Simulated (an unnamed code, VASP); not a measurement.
## One calculation of Pb, two programs

```
Pb
1.0
     3.03861   -1.75032    0.00000
     3.03861    1.75032    0.00000
    -2.11546    0.00000    6.09522
Pb
2
Direct
  0.90851 0.90851 0.72629
  0.09149 0.09149 0.27371
```

Alike in both runs: functional PBEsol; k mesh 9 × 9 × 5; occupations fermi-dirac, width 0.05 eV; non-collinear spin, spin-orbit coupling.

```csv
,VASP,unnamed code
version,VASP 6.6.1,unnamed code
potentials or method,"VASP PAW PBE potentials, release 64 (Pb_d)",unnamed-code PAW
plane-wave cutoff (eV),520,420
valence electrons in the cell,28,28
task,single point,band structure
```

|  | VASP | unnamed code | unnamed code less VASP |
| --- | --- | --- | --- |
| pressure (GPa) | -1.6 | -1.5 | +0.10 |
| traceless stress, the component that is largest in VASP (GPa) | 0.24 | 0.28 | +0.032 |
| rms of the force components (eV/Å) | 0.058 | 0.057 | -0.0008 |

VASP's potentials were made for PBE, not for PBEsol. Atom by atom the forces differ by 0.002 eV/Å (rms over components). With one functional, cell and mesh, what is left measures potentials, basis and numerics.

Cost of the runs:

|  | VASP | unnamed code |
| --- | --- | --- |
| wall time | not given | 47 s |
| run on | 1 core | 2 threads |
| processor | virtual AMD Turin | Arm Neoverse V1 |
| launch command | `mpirun -np 1 vasp_ncl > vasp.out` | `dft run input.yaml --threads 2 --pin off --max-ram 5632MiB --backend cpu --events-out ev --progress --plain --runs-dir out` |

Each run was timed once on a host shared with other jobs, which can slow it. A time includes anything else that the run computed. The unnamed code was a development build. These times show the scale of the cost.
